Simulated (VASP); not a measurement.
# MoS2 in VASP: further runs, part 2 of 2

VASP 6.6.1.

### 3 Single point, PBE0

File POSCAR:

```
MoS2
1.0
    3.1838772673      0.0000000000      0.0000000000
   -1.5919386337      2.7573185960      0.0000000000
    0.0000000000      0.0000000000     30.5725179208
Mo S
1 2
Direct
    0.3333333333      0.6666666667      0.2943820337
    0.6666666667      0.3333333333      0.3451609902
    0.6666666667      0.3333333333      0.2436030772
```

File INCAR.step1:

```
PREC = Accurate
ENCUT = 520
EDIFF = 1E-5
ISMEAR = 0
SIGMA = 0.01
LREAL = False
LASPH = True
NELM = 100
ALGO = Normal
ISIF = 2
LWAVE = True
LCHARG = False
LDIPOL = True
IDIPOL = 3
DIPOL = 0.5 0.5 0.294
GGA = PE
NBANDS = 20
```

File INCAR.step2:

```
PREC = Accurate
ENCUT = 520
EDIFF = 1E-6
ISMEAR = 0
SIGMA = 0.01
LREAL = False
LASPH = True
NELM = 100
ALGO = Normal
ISIF = 2
LWAVE = False
LCHARG = False
LDIPOL = True
IDIPOL = 3
DIPOL = 0.5 0.5 0.294
GGA = PE
LHFCALC = True
AEXX = 0.25
PRECFOCK = Normal
ISTART = 1
NBANDS = 20
```

File KPOINTS:

```
Automatic mesh
0
Gamma
  6 6 1
```

Potentials or basis: VASP PAW PBE potentials, release 64 (Mo_sv, S).

On the command line:

```bash
> cat potpaw_PBE.64/Mo_sv/POTCAR potpaw_PBE.64/S/POTCAR > POTCAR
> cp INCAR.step1 INCAR
> mpirun -np 1 vasp_std > vasp.out
> cp INCAR.step2 INCAR
> mpirun -np 1 vasp_std > vasp.out
```

OUTCAR:

```text
PREC = Accurate
   ENCUT = 520
   EDIFF = 1E-6
   ISMEAR = 0
   LREAL = False
   LASPH = True
   NELM = 100
   ISIF = 2
   GGA = PE
   LHFCALC = True
   AEXX = 0.25
   PRECFOCK = Normal
   ISTART = 1

 ion  position               nearest neighbor table
   1  0.333  0.667  0.294-   2 2.41   3 2.41   2 2.41   3 2.41   2 2.41   3 2.41
   2  0.667  0.333  0.345-   1 2.41   1 2.41   1 2.41
   3  0.667  0.333  0.244-   1 2.41   1 2.41   1 2.41

  LATTYP: Found a hexagonal cell.
 ALAT       =     3.1838772673
 C/A-ratio  =     9.6022915942

  Lattice vectors:

 A1 = (   3.1838772673,   0.0000000000,   0.0000000000)
 A2 = (  -1.5919386337,   2.7573185960,   0.0000000000)
 A3 = (   0.0000000000,   0.0000000000,  30.5725179208)

Analysis of symmetry for initial positions (statically):
=====================================================================
 Subroutine PRICEL returns:
 Original cell was already a primitive cell.

 Routine SETGRP: Setting up the symmetry group for a
 hexagonal supercell.

 Subroutine GETGRP returns: Found 12 space group operations
 (whereof  6 operations were pure point group operations)
 out of a pool of 24 trial point group operations.

The static configuration has the point symmetry C_3v.
 The point group associated with its full space group is D_3h.

Analysis of symmetry for dynamics (positions and initial velocities):
=====================================================================
 Subroutine PRICEL returns:
 Original cell was already a primitive cell.

 Routine SETGRP: Setting up the symmetry group for a
 hexagonal supercell.

 Subroutine GETGRP returns: Found 12 space group operations
 (whereof  6 operations were pure point group operations)
 out of a pool of 24 trial point group operations.

The dynamic configuration has the point symmetry C_3v.
 The point group associated with its full space group is D_3h.

 Subroutine INISYM returns: Found 12 space group operations
 (whereof  6 operations are pure point group operations),
 and found     1 'primitive' translations

----------------------------------------------------------------------------------------

                                     Primitive cell

  volume of cell :     268.3950

  direct lattice vectors                    reciprocal lattice vectors
     3.183877267  0.000000000  0.000000000     0.314082459  0.181335592  0.000000000
    -1.591938634  2.757318596  0.000000000     0.000000000  0.362671184  0.000000000
     0.000000000  0.000000000 30.572517921     0.000000000  0.000000000  0.032709115

  length of vectors
     3.183877267  3.183877267 30.572517921     0.362671184  0.362671184  0.032709115

  position of ions in fractional coordinates (direct lattice)
     0.333333333  0.666666667  0.294382034
     0.666666667  0.333333333  0.345160990
     0.666666667  0.333333333  0.243603077

  ion indices of the primitive-cell ions
   primitive index   ion index
                 1           1
                 2           2
                 3           3

----------------------------------------------------------------------------------------
[... 35 lines left out ...]
   number of dos      NEDOS =    301   number of ions     NIONS =      3
   total plane-waves  NPLWV = 138240
   dimension x,y,z NGX =    24 NGY =   24 NGZ =  240
   dimension x,y,z NGXF=    48 NGYF=   48 NGZF=  480
   ions per type =               1   2
   NGX,Y,Z   is equivalent  to a cutoff of  12.53, 12.53, 13.05 a.u.
   NGXF,Y,Z  is equivalent  to a cutoff of  25.06, 25.06, 26.10 a.u.
 SYSTEM =  unknown system
   PREC   = accura    normal or accurate (medium, high low for compatibility)
   ISTART =      1    job   : 0-new  1-cont  2-samecut
   ICHARG =      0    charge: 1-file 2-atom 10-const
   ISPIN  =      1    spin polarized calculation?
   LNONCOLLINEAR =      F non collinear calculations
   LSORBIT =      F    spin-orbit coupling
   LASPH  =      T    aspherical Exc in radial PAW
   ENCUT  =  520.0 eV  38.22 Ry    6.18 a.u.   5.92  5.92 56.84*2*pi/ulx,y,z
   NELM   =    100;   NELMIN=  2; NELMDL=  0     # of ELM steps
   EDIFF  = 0.1E-05   stopping-criterion for ELM
   LREAL  =      F    real-space projection
   EDIFFG = 0.1E-04   stopping-criterion for IOM
   NSW    =      0    number of steps for IOM
   IBRION =     -1    ionic relax: 0-MD 1-quasi-New 2-CG
   NFREE  =      0    steps in history (QN), initial steepest desc. (CG)
   ISIF   =      2    stress and relaxation
   ISYM   =      3    0-nonsym 1-usesym 2-fastsym
   POTIM  = 0.5000    time-step for ionic-motion
   TEBEG  =    0.0;   TEEND  =   0.0 temperature during run
   PSTRESS=    0.0 pullay stress
   NELECT =      26.0000    total number of electrons
   NUPDOWN=      -1.0000    fix difference up-down
   EMIN   =  10.00;   EMAX   =-10.00  energy-range for DOS
   EFERMI =   0.00;   METHOD = LEGACY
   ISMEAR =     0;   SIGMA  =   0.01  broadening in eV -4-tet -1-fermi 0-gaus
   EFERMI_NEDOS =   21; number of points for ismear=-14 and -15
   IALGO  =     38    algorithm
   IMIX   =      1    mixing-type and parameters
     AMIX     =   0.40;   BMIX     =  1.00
     AMIX_MAG =   1.60;   BMIX_MAG =  1.00
  volume/ion in A,a.u.               =      89.47       603.74
  Fermi-wavevector in a.u.,A,eV,Ry     =   0.751867  1.420823  7.691431  0.565304
  Thomas-Fermi vector in A             =   1.848947
   LORBIT       =      0    0 simple, 1 ext, 2 COOP (PROOUT), +10 PAW based schemes
   GGA     = PE    functional components
   LHFCALC =     T    Hartree Fock is set to
   PRECFOCK=normal    Normal, Fast or Accurate (Low or Medium for compatibility)
   ENCUT4O =  -1.0   cutoff for four orbital integrals eV
   NKREDX  =     1    reduce k-point grid by
   NKREDY  =     1    reduce k-point grid by
   NKREDZ  =     1    reduce k-point grid by
   AEXX    =    0.2500 exact exchange contribution
   HFSCREEN=    0.0000 screening length (either q_TF or 0.3 A-1)
   HFSCREENC=   0.0000 screening length for correlation (either q_TF or 0.3 A-1)
   ENCUTFOCK=  -1.0 apply spherical cutoff to Coloumb kernel
   IVDW    =     0    specifies the selected vdW correction
   LEPSILON=     F    determine dielectric tensor
   LRPA    =     F    only Hartree local field effects (RPA)
 non-spin polarized calculation
 Gauss-broadening in eV      SIGMA  =   0.01
  energy-cutoff  :      520.00
  volume of cell :      268.40
 maximum number of plane-waves:      7261
 NGX is ok and might be reduce to    24
  NGX = 18; NGY = 18; NGZ =180

 number of electron      25.9999999 magnetization

 dipolmoment           0.000000      0.000000     -0.000005 electrons x Angstroem

 Free energy of the ion-electron system (eV)
  ---------------------------------------------------
  ext. energy  EPLUGINS =         0.00000000
  ---------------------------------------------------
  free energy    TOTEN  =       -28.41079499 eV

  energy without entropy =      -28.41079499  energy(sigma->0) =      -28.41079499

 E-fermi :  -4.0559     XC(G=0):  -1.9267

 val. band max:       -4.1626335300   @ k =   0.3333   0.3333   0.0000
 cond. band min:      -1.3485695032   @ k =   0.3333   0.3333   0.0000
 fundamental gap:      2.8140640267
 Fermi energy:        -4.0559061300

 k-point     1 :       0.0000    0.0000    0.0000
  band No.  band energies     occupation
      1     -69.1348      2.00000
      2     -41.8479      2.00000
      3     -41.6079      2.00000
      4     -41.6079      2.00000
      5     -19.9423      2.00000
      6     -18.4584      2.00000
[... 150 lines left out ...]
     19       5.1734      0.00000
     20       7.0849      0.00000

------------------------ aborting loop because EDIFF is reached ----------------------------------------

 vacuum level on the upper side and lower side of the slab       (xc-potential included)        -0.006        -0.006

  FORCE on cell =-STRESS in cart. coord.  units (eV):
  Direction    XX          YY          ZZ          XY          YZ          ZX
  --------------------------------------------------------------------------------------
  -------------------------------------------------------------------------------------
  Total       -1.4729812     -1.4729812     -1.0958591      0.0000000     -0.0000000      0.0000000
  in kB       -8.7929239     -8.7929239     -6.5417028      0.0000000     -0.0000000      0.0000000
  external PRESSURE =      -8.0425168 kB  Pullay stress =       0.0000000 kB

 VOLUME and BASIS-vectors are now :
 -----------------------------------------------------------------------------
  energy-cutoff  :      520.00
  volume of cell :      268.40
      direct lattice vectors                 reciprocal lattice vectors
     3.183877267  0.000000000  0.000000000     0.314082459  0.181335592  0.000000000
    -1.591938634  2.757318596  0.000000000     0.000000000  0.362671184  0.000000000
     0.000000000  0.000000000 30.572517921     0.000000000  0.000000000  0.032709115

 POSITION                                       TOTAL-FORCE (eV/Angst)
 -----------------------------------------------------------------------------------
     -0.00000      1.83821      9.00000        -0.000000      0.000000      0.000000
      1.59194      0.91911     10.55244         0.000000     -0.000000     -0.334262
      1.59194      0.91911      7.44756         0.000000     -0.000000      0.334262
 -----------------------------------------------------------------------------------
    total drift:                                0.000000     -0.000000     -0.000005

  FREE ENERGIE OF THE ION-ELECTRON SYSTEM (eV)
  ---------------------------------------------------
  free  energy   TOTEN  =       -28.4107949899 eV

  energy  without entropy=      -28.4107949899  energy(sigma->0) =      -28.41079499

 vacuum level on the upper side and lower side of the slab         2.540         2.540
```

Run time: 19 min. Hardware: 1 thread of Intel Xeon 6975P-C (Granite Rapids), shared host; peak memory 0.4 GiB.

Results:

```
Free energy            : -28.4108 eV
Largest force          : 0.334 eV/Å
Band gap on the k mesh : 2.81 eV
```

Forces on the atoms (eV/Å):
```
Mo   0.000  0.000  0.000
S    0.000  0.000 -0.334
S    0.000  0.000  0.334
```

Caveat: the PAW data sets were made with another functional, which shifts forces and pressure a little.
